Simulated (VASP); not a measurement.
A run of VASP 6.6.1 is set up as follows.

INCAR

```
SYSTEM = TiC
PREC = Accurate ; ENCUT = 600
EDIFF = 1E-7 ; ISMEAR = 0
SIGMA = 0.1 ; LREAL = .FALSE.
LASPH = .TRUE. ; NELM = 120
ALGO = Normal ; ISIF = 3
LWAVE = .FALSE. ; LCHARG = .FALSE.
GGA = CA ; IBRION = 2
NSW = 100 ; EDIFFG = -0.002
GGA_COMPAT = .FALSE. ; NELMIN = 4
```

Contents of KPOINTS:

```
Automatic mesh
0
G
  16 16 16
  0 0 0
```

Contents of POSCAR:

```
TiC
1.0
    0.0000000000      2.1500000000      2.1500000000
    2.1500000000      0.0000000000      2.1500000000
    2.1500000000      2.1500000000      0.0000000000
Ti C
1 1
Direct
    0.0000000000      0.0000000000      0.0000000000
    0.5000000000      0.5000000000      0.5000000000
```

Potentials or basis: VASP PAW LDA potentials, release 64 (Ti_sv, C).

The run is started by

```bash
$ cat potpaw_LDA.64/Ti_sv/POTCAR potpaw_LDA.64/C/POTCAR > POTCAR
$ mpirun -np 1 vasp_std > vasp.out
```

Q: Predict the relaxed cell.

A: a = 3.015 Å, b = 3.015 Å, c = 3.015 Å, α = 60.00°, β = 60.00°, γ = 60.00°.

Q: Estimate the band gap on the k mesh.

A: Zero (bands 8 and 9 overlap by 1.07 eV).

Q: Estimate the space group after relaxing (to 0.1 Å).

A: Fm-3m (No. 225).

Q: Estimate the relaxed volume.

A: 9.69 Å³/atom.

Final structure:
```xyz
2
Lattice="0.0000 2.1319 2.1319 2.1319 0.0000 2.1319 2.1319 2.1319 0.0000" Properties=species:S:1:pos:R:3 pbc="T T T"
Ti    2.1319    2.1319    0.0000
C     2.1319    2.1319    2.1319
```

The LDA cell relaxation behind this (2 atoms in its input) took 94 s of wall time on one MPI rank of Intel Xeon 8481C. The host was shared with other jobs.
